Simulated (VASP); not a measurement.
Here is a VASP 6.6.1 calculation.

INCAR

```
SYSTEM = Cu
ALGO = Normal ; EDIFF = 1E-7
EDIFFG = -0.03 ; ENCUT = 600
GGA = CA ; GGA_COMPAT = .False.
IBRION = 2 ; ISIF = 3
ISMEAR = -1 ; LASPH = .True.
LCHARG = .False. ; LREAL = .False.
LWAVE = .False. ; NELM = 120
NELMIN = 4 ; NSW = 80
PREC = Accurate ; SIGMA = 0.05
```

KPOINTS

```
k-points
0
Gamma
  11 11 11
  0 0 0
```

Contents of POSCAR:

```
Cu
1.0
    0.0000000000      1.8075000000      1.8075000000
    1.8075000000      0.0000000000      1.8075000000
    1.8075000000      1.8075000000      0.0000000000
Cu
1
Direct
    0.0000000000      0.0000000000      0.0000000000
```

Potentials or basis: VASP PAW LDA potentials, release 64 (Cu).

Launch:

```sh
$ cat potpaw_LDA.64/Cu/POTCAR > POTCAR
$ mpirun -np 1 vasp_std > vasp.out
```

Question: Predict the relaxed volume.

Answer: 10.93 Å³/atom.

Question: Predict the space group after relaxing (to 0.1 Å).

Answer: Fm-3m (No. 225).

Question: Predict the band gap on the k mesh.

Answer: Zero (an odd number of electrons rules out a gap without spin polarisation).

The path:
```csv
step,energy change (eV),largest force (eV/Å),pressure (GPa),volume (Å³)
1,0.0000,0.0000,-11.95,11.81
2,-0.0178,0.0000,11.03,10.37
3,-0.0359,0.0000,-0.06,10.93
```

LDA usually gives volumes a few per cent too small. Zero-point motion and thermal expansion aren't in these numbers.

Run time: the LDA cell relaxation behind this took 15 s of wall time on one MPI rank of Intel Xeon 8481C. The host was shared with other jobs, which can slow a run.
